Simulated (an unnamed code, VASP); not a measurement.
# Al2Cu in VASP and in the unnamed code

```
Al Cu
1.0
    -2.04463    2.24909    2.89123
     2.04463   -2.24909    2.89123
     2.04463    2.24909   -2.89123
Al Cu
2 1
Direct
  0.75000 0.25000 0.50000
  0.25000 0.75000 0.50000
  0.50000 0.50000 0.00000
```

Change from the starting cell: strain +0.1000 x Voigt [0, 1, 0, 0, 0, 0], atoms carried along.

Alike in both runs: task single point; functional PBE; k mesh 16 × 16 × 16; occupations gaussian, width 0.15 eV; no spin polarisation.

```csv
,VASP,unnamed code
version,VASP 6.6.1,unnamed code
potentials or method,"VASP PAW PBE potentials, release 64 (Al, Cu)","scalar-relativistic, plane waves, PAW"
plane-wave cutoff (eV),520,420
valence electrons in the cell,17,25
```

```tsv
	VASP	unnamed code	unnamed code less VASP
gap on the k mesh at the Fermi level (eV)	none	none	-
pressure (GPa)	-6.2	-6.4	-0.21
traceless stress, the component that is largest in VASP (GPa)	-6.72	-6.79	-0.070
rms of the force components (eV/Å)	0.127	0.125	-0.0026
```

Atom by atom the forces differ by 0.003 eV/Å (rms over components). A gap of «none» marks a metal or a gap that the smearing closes. VASP's potentials hold 17 valence electrons a cell and the unnamed code's 25, so a difference there can come from the potentials and not from the codes.

Time and hardware:

- unnamed code: 24 s of wall time on 1 thread of an Intel Xeon Platinum 8259CL (Skylake/Cascade Lake), started by `dft run input.yaml --threads 1 --pin off --max-ram 2560MiB --backend cpu --events-out ev --progress --plain --runs-dir out`.

Each time is that of a single run on a shared host, so it is rough. A time includes anything else that the run computed. The unnamed code was a development build.
